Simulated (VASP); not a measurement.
Set up this calculation in VASP 6.6.1, as the native input.

- Task: single point
- Functional: PBE
- Potentials or basis: VASP PAW PBE potentials, release 64 (H)
- Cutoff: 400 eV
- k mesh: 1 × 1 × 1
- Occupations: gaussian, width 0.01 eV
- Spin: no spin polarisation
- Dipole correction: no
- Further INCAR settings: ALGO = Normal; EDIFF = 1e-06; NBANDS = 8; NELMDL = -8

The structure of H2 lies in POSCAR:

```
H
1.0
   10.0000000000      0.0000000000      0.0000000000
    0.0000000000     10.3000000000      0.0000000000
    0.0000000000      0.0000000000     10.6000000000
H
2
Direct
    0.5000000000      0.4854368932      0.4363093792
    0.5000000000      0.4854368932      0.5070868472
```

The input as run:

INCAR

```
SYSTEM = H
ALGO = Normal
EDIFF = 1E-6
ENCUT = 400
GGA = PE
GGA_COMPAT = .False.
ISIF = 2
ISMEAR = 0
LASPH = .True.
LCHARG = .False.
LREAL = .False.
LWAVE = .False.
NBANDS = 8
NELM = 120
NELMDL = -8
PREC = Accurate
SIGMA = 0.01
```

KPOINTS

```
k-points
0
Gamma
  1 1 1
  0 0 0
```

Potentials or basis: VASP PAW PBE potentials, release 64 (H).

The run is started by

```sh
$ cat potpaw_PBE.64/H/POTCAR > POTCAR
$ mpirun -np 1 vasp_gam > vasp.out
```

Results of the run:

```json
{
 "Largest force": "0.011 eV/Å",
 "Gap between the frontier levels": "10.14 eV"
}
```

Wall time 20 s on 1 thread of Intel(R) Xeon(R) 6975P-C (Granite Rapids) (shared host), peak memory 0.61 GiB.
